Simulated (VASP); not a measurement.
# Al4H in VASP: single point with RPBE

Aim: the single point of Al4H with RPBE.

Program: VASP 6.6.1. These are calculated values, not measurements. Logs are shortened: lines on timing, memory, paths and dates and some standing lists are left out, and cuts for length are marked.

## (1) The cell of the first run

The cell holds a slab with vacuum, 5 atoms: a = 2.857 Å, b = 4.040 Å, c = 19.743 Å, α = 90.00°, β = 90.00°, γ = 90.00°.

## (2) Single point, RPBE

Input file INCAR:

```
SYSTEM = Al4H
  PREC = Accurate
  ENCUT = 400
  EDIFF = 1E-6
  ISMEAR = 0
  SIGMA = 0.1
  LREAL = .FALSE.
  LASPH = .TRUE.
  NELM = 120
  ALGO = Normal
  ISIF = 2
  LWAVE = .FALSE.
  LCHARG = .FALSE.
  LDIPOL = .TRUE.
  IDIPOL = 3
  DIPOL = 0.5 0.5 0.344
  GGA = RP
  NBANDS = 14
  GGA_COMPAT = .FALSE.
  NELMDL = -8
```

Input file KPOINTS:

```
Automatic mesh
0
G
  9 7 1
  0 0 0
```

Input file POSCAR:

```
Al4H
1.0
    2.8567582918      0.0000000000      0.0000000000
    0.0000000000      4.0400663207      0.0000000000
    0.0000000000      0.0000000000     19.7432786849
Al H
4 1
Direct
    0.5000000000      0.5000000000      0.2026005946
    0.0000000000      0.0000000000      0.2749482107
    0.5000000000      0.5000000000      0.3495466413
    0.0000000000      0.0000000000      0.4175232907
    0.5000000000      0.0000000000      0.4734437982
```

Potentials or basis: VASP PAW PBE potentials, release 64 (Al, H).

Run with:

```
$ cat potpaw_PBE.64/Al/POTCAR potpaw_PBE.64/H/POTCAR > POTCAR
$ mpirun -np 1 vasp_std > vasp.out
```

OUTCAR:

```text
SYSTEM = Al4H
   PREC = Accurate
   ENCUT = 400
   EDIFF = 1E-6
   ISMEAR = 0
   LREAL = .FALSE.
   LASPH = .TRUE.
   NELM = 120
   ISIF = 2
   GGA = RP
   NELMDL = -8

 ion  position               nearest neighbor table
   1  0.500  0.500  0.203-   2 2.86   2 2.86   2 2.86   2 2.86   3 2.90
   2  0.000  0.000  0.275-   4 2.81   1 2.86   1 2.86   1 2.86   1 2.86   3 2.88   3 2.88   3 2.88
                             3 2.88
   3  0.500  0.500  0.350-   4 2.81   4 2.81   4 2.81   4 2.81   2 2.88   2 2.88   2 2.88   2 2.88
                             1 2.90
   4  0.000  0.000  0.418-   5 1.81   5 1.81   3 2.81   3 2.81   3 2.81   3 2.81   2 2.81
   5  0.500  0.000  0.473-   4 1.81   4 1.81

  LATTYP: Found a simple orthorhombic cell.
 ALAT       =     2.8567582918
 B/A-ratio  =     1.4142135624
 C/A-ratio  =     6.9110777561

  Lattice vectors:

 A1 = (   2.8567582918,   0.0000000000,   0.0000000000)
 A2 = (   0.0000000000,   4.0400663207,   0.0000000000)
 A3 = (   0.0000000000,   0.0000000000,  19.7432786849)

Analysis of symmetry for initial positions (statically):
=====================================================================
 Subroutine PRICEL returns:
 Original cell was already a primitive cell.

 Routine SETGRP: Setting up the symmetry group for a
 simple orthorhombic supercell.

 Subroutine GETGRP returns: Found  4 space group operations
 (whereof  4 operations were pure point group operations)
 out of a pool of  8 trial point group operations.

The static configuration has the point symmetry C_2v.

Analysis of symmetry for dynamics (positions and initial velocities):
=====================================================================
 Subroutine PRICEL returns:
 Original cell was already a primitive cell.

 Routine SETGRP: Setting up the symmetry group for a
 simple orthorhombic supercell.

 Subroutine GETGRP returns: Found  4 space group operations
 (whereof  4 operations were pure point group operations)
 out of a pool of  8 trial point group operations.

The dynamic configuration has the point symmetry C_2v.

 Subroutine INISYM returns: Found  4 space group operations
 (whereof  4 operations are pure point group operations),
 and found     1 'primitive' translations

----------------------------------------------------------------------------------------

                                     Primitive cell

  volume of cell :     227.8669

  direct lattice vectors                    reciprocal lattice vectors
     2.856758292  0.000000000  0.000000000     0.350047116  0.000000000  0.000000000
     0.000000000  4.040066321  0.000000000     0.000000000  0.247520689  0.000000000
     0.000000000  0.000000000 19.743278685     0.000000000  0.000000000  0.050650149

  length of vectors
     2.856758292  4.040066321 19.743278685     0.350047116  0.247520689  0.050650149

  position of ions in fractional coordinates (direct lattice)
     0.500000000  0.500000000  0.202600595
     0.000000000  0.000000000  0.274948211
     0.500000000  0.500000000  0.349546641
     0.000000000  0.000000000  0.417523291
     0.500000000  0.000000000  0.473443798

  ion indices of the primitive-cell ions
   primitive index   ion index
                 1           1
                 2           2
                 3           3
                 4           4
                 5           5

----------------------------------------------------------------------------------------

 KPOINTS: Automatic mesh

Automatic generation of k-mesh.
 Grid dimensions read from file:
 generate k-points for:    9    7    1

 Generating k-lattice:

  Cartesian coordinates                     Fractional coordinates (reciprocal lattice)
     0.038894124  0.000000000  0.000000000     0.111111111  0.000000000  0.000000000
     0.000000000  0.035360098  0.000000000     0.000000000  0.142857143  0.000000000
     0.000000000  0.000000000  0.050650149     0.000000000  0.000000000  1.000000000

  Length of vectors
     0.038894124  0.035360098  0.050650149

  Shift w.r.t. Gamma in fractional coordinates (k-lattice)
     0.000000000  0.000000000  0.000000000

 Subroutine IBZKPT returns following result:
 ===========================================

 Found     20 irreducible k-points:

 Following reciprocal coordinates:
            Coordinates               Weight
  0.000000  0.000000  0.000000      1.000000
  0.111111  0.000000  0.000000      2.000000
  0.222222  0.000000  0.000000      2.000000
  0.333333  0.000000  0.000000      2.000000
  0.444444  0.000000  0.000000      2.000000
  0.000000  0.142857  0.000000      2.000000
[... 12 lines left out ...]
  0.333333  0.428571  0.000000      4.000000
  0.444444  0.428571  0.000000      4.000000
   k-points           NKPTS =     20   k-points in BZ     NKDIM =     20   number of bands    NBANDS=     14
   number of dos      NEDOS =    301   number of ions     NIONS =      5
   total plane-waves  NPLWV =  78400
   dimension x,y,z NGX =    20 NGY =   28 NGZ =  140
   dimension x,y,z NGXF=    40 NGYF=   56 NGZF=  280
   ions per type =               4   1
   NGX,Y,Z   is equivalent  to a cutoff of  11.64, 11.52, 11.79 a.u.
   NGXF,Y,Z  is equivalent  to a cutoff of  23.28, 23.04, 23.58 a.u.
 SYSTEM =  Al4H
   PREC   = accura    normal or accurate (medium, high low for compatibility)
   ISTART =      0    job   : 0-new  1-cont  2-samecut
   ICHARG =      2    charge: 1-file 2-atom 10-const
   ISPIN  =      1    spin polarized calculation?
   LNONCOLLINEAR =      F non collinear calculations
   LSORBIT =      F    spin-orbit coupling
   LASPH  =      T    aspherical Exc in radial PAW
   ENCUT  =  400.0 eV  29.40 Ry    5.42 a.u.   4.66  6.59 32.20*2*pi/ulx,y,z
   NELM   =    120;   NELMIN=  2; NELMDL= -8     # of ELM steps
   EDIFF  = 0.1E-05   stopping-criterion for ELM
   LREAL  =      F    real-space projection
   EDIFFG = 0.1E-04   stopping-criterion for IOM
   NSW    =      0    number of steps for IOM
   IBRION =     -1    ionic relax: 0-MD 1-quasi-New 2-CG
   NFREE  =      0    steps in history (QN), initial steepest desc. (CG)
   ISIF   =      2    stress and relaxation
   ISYM   =      2    0-nonsym 1-usesym 2-fastsym
   POTIM  = 0.5000    time-step for ionic-motion
   TEBEG  =    0.0;   TEEND  =   0.0 temperature during run
   PSTRESS=    0.0 pullay stress
   NELECT =      13.0000    total number of electrons
   NUPDOWN=      -1.0000    fix difference up-down
   EMIN   =  10.00;   EMAX   =-10.00  energy-range for DOS
   EFERMI =   0.00;   METHOD = LEGACY
   ISMEAR =     0;   SIGMA  =   0.10  broadening in eV -4-tet -1-fermi 0-gaus
   EFERMI_NEDOS =   21; number of points for ismear=-14 and -15
   IALGO  =     38    algorithm
   IMIX   =      4    mixing-type and parameters
     AMIX     =   0.40;   BMIX     =  1.00
     AMIX_MAG =   1.60;   BMIX_MAG =  1.00
  volume/ion in A,a.u.               =      45.57       307.54
  Fermi-wavevector in a.u.,A,eV,Ry     =   0.630225  1.190952  5.404008  0.397183
  Thomas-Fermi vector in A             =   1.692784
   LORBIT       =      0    0 simple, 1 ext, 2 COOP (PROOUT), +10 PAW based schemes
   GGA     = RP    functional components
   LHFCALC =     F    Hartree Fock is set to
   AEXX    =    0.0000 exact exchange contribution
   IVDW    =     0    specifies the selected vdW correction
   LEPSILON=     F    determine dielectric tensor
   LRPA    =     F    only Hartree local field effects (RPA)
 non-spin polarized calculation
 Gauss-broadening in eV      SIGMA  =   0.10
  energy-cutoff  :      400.00
  volume of cell :      227.87
 maximum number of plane-waves:      4169
 NGX is ok and might be reduce to    20
   NGX =  9   NGY = 13   NGZ = 65

 dipolmoment           0.000000      0.000000     -0.062976 electrons x Angstroem

 number of electron      13.0000001 magnetization

 dipolmoment           0.000000      0.000000      0.011043 electrons x Angstroem

 Free energy of the ion-electron system (eV)
  ---------------------------------------------------
  ext. energy  EPLUGINS =         0.00000000
  ---------------------------------------------------
  free energy    TOTEN  =       -16.00993737 eV

  energy without entropy =      -16.00233250  energy(sigma->0) =      -16.00613493

 E-fermi :  -0.1440     XC(G=0):  -4.0615

 val. band max:       -0.1869698317   @ k =   0.2222   0.0000   0.0000
 cond. band min:      -0.1311671368   @ k =   0.0000   0.0000   0.0000
 fundamental gap:      0.0558026949
 Fermi energy:        -0.1439928555

 k-point     1 :       0.0000    0.0000    0.0000
  band No.  band energies     occupation
      1     -10.6196      2.00000
      2      -8.7120      2.00000
      3      -6.2463      2.00000
      4      -3.0848      2.00000
      5      -2.3595      2.00000
      6      -0.7954      2.00000
      7      -0.1312      0.85607
      8       0.2707      0.00000
      9       1.8818      0.00000
     10       3.0490      0.00000
     11       3.2290      0.00000
     12       3.4376      0.00000
     13       4.5008      0.00000
     14       5.0926      0.00000

 k-point     2 :       0.1111    0.0000    0.0000
  band No.  band energies     occupation
      1     -10.3980      2.00000
      2      -8.4998      2.00000
      3      -6.0477      2.00000
      4      -2.8885      2.00000
      5      -2.1545      2.00000
      6      -0.5870      2.00000
      7       0.0738      0.00207
      8       0.4671      0.00000
      9       2.0402      0.00000
     10       2.9514      0.00000
     11       3.4357      0.00000
     12       3.5572      0.00000
     13       3.6589      0.00000
     14       4.5701      0.00000

 k-point     3 :       0.2222    0.0000    0.0000
  band No.  band energies     occupation
      1      -9.7363      2.00000
      2      -7.8721      2.00000
      3      -5.4703      2.00000
      4      -2.3420      2.00000
      5      -1.5392      2.00000
      6      -0.1870      1.45667
      7       0.4531      0.00000
      8       0.6886      0.00000
      9       1.0253      0.00000
     10       1.8191      0.00000
     11       3.2698      0.00000
     12       3.8524      0.00000
     13       4.0546      0.00000
     14       4.1538      0.00000
[... 256 lines left out ...]
 k-point    19 :       0.3333    0.4286    0.0000
  band No.  band energies     occupation
      1      -7.2459      2.00000
      2      -6.1815      2.00000
      3      -5.1937      2.00000
      4      -4.0099      2.00000
      5      -2.4871      2.00000
      6      -1.1551      2.00000
      7      -0.6461      2.00000
      8       0.0434      0.00804
      9       1.1605      0.00000
     10       1.7146      0.00000
     11       1.9242      0.00000
     12       2.9797      0.00000
     13       3.7487      0.00000
     14       5.0474      0.00000

 k-point    20 :       0.4444    0.4286    0.0000
  band No.  band energies     occupation
      1      -6.0090      2.00000
      2      -4.9566      2.00000
      3      -3.9007      2.00000
      4      -3.5094      2.00000
      5      -2.5460      2.00000
      6      -2.2978      2.00000
      7      -0.9895      2.00000
      8      -0.7410      2.00000
      9       0.0330      0.01229
     10       0.7710      0.00000
     11       1.4810      0.00000
     12       2.5499      0.00000
     13       3.2910      0.00000
     14       4.4843      0.00000

------------------------ aborting loop because EDIFF is reached ----------------------------------------

 vacuum level on the upper side and lower side of the slab       (xc-potential included)        -0.022        -0.199

  FORCE on cell =-STRESS in cart. coord.  units (eV):
  Direction    XX          YY          ZZ          XY          YZ          ZX
  --------------------------------------------------------------------------------------
  -------------------------------------------------------------------------------------
  Total       -1.1890162      0.2472556     -0.8348728      0.0000000      0.0000000      0.0000000
  in kB       -8.3602084      1.7385031     -5.8701556      0.0000000      0.0000000      0.0000000
  external PRESSURE =      -4.1639536 kB  Pullay stress =       0.0000000 kB

 VOLUME and BASIS-vectors are now :
 -----------------------------------------------------------------------------
  energy-cutoff  :      400.00
  volume of cell :      227.87
      direct lattice vectors                 reciprocal lattice vectors
     2.856758292  0.000000000  0.000000000     0.350047116  0.000000000  0.000000000
     0.000000000  4.040066321  0.000000000     0.000000000  0.247520689  0.000000000
     0.000000000  0.000000000 19.743278685     0.000000000  0.000000000  0.050650149

 POSITION                                       TOTAL-FORCE (eV/Angst)
 -----------------------------------------------------------------------------------
      1.42838      2.02003      4.00000         0.000000      0.000000      0.380124
      0.00000      0.00000      5.42838         0.000000      0.000000     -0.153514
      1.42838      2.02003      6.90120         0.000000      0.000000     -0.252387
      0.00000      0.00000      8.24328         0.000000      0.000000     -0.039749
      1.42838      0.00000      9.34733         0.000000      0.000000      0.065526
 -----------------------------------------------------------------------------------
    total drift:                               -0.000000     -0.000000     -0.000024

  FREE ENERGIE OF THE ION-ELECTRON SYSTEM (eV)
  ---------------------------------------------------
  free  energy   TOTEN  =       -16.0099373725 eV

  energy  without entropy=      -16.0023324970  energy(sigma->0) =      -16.00613493

 vacuum level on the upper side and lower side of the slab         3.598         3.384
```

Run time: 48 s. Hardware: 1 thread of Intel Xeon 8481C, shared host; peak memory 0.27 GiB.

Results:

```
Free energy            : -16.0099 eV
Largest force          : 0.380 eV/Å
Band gap on the k mesh : zero (an odd number of electrons rules out a gap without spin polarisation)
```

Forces in eV/Å, atoms in the order of the input:
```
Al   0.000  0.000  0.380
Al   0.000  0.000 -0.154
Al   0.000  0.000 -0.252
Al   0.000  0.000 -0.040
H    0.000  0.000  0.066
```

Caveat: the PAW data sets were made with another functional, which shifts forces and pressure a little.

The gap in the log of VASP goes by the Fermi energy; the results here count the filled bands.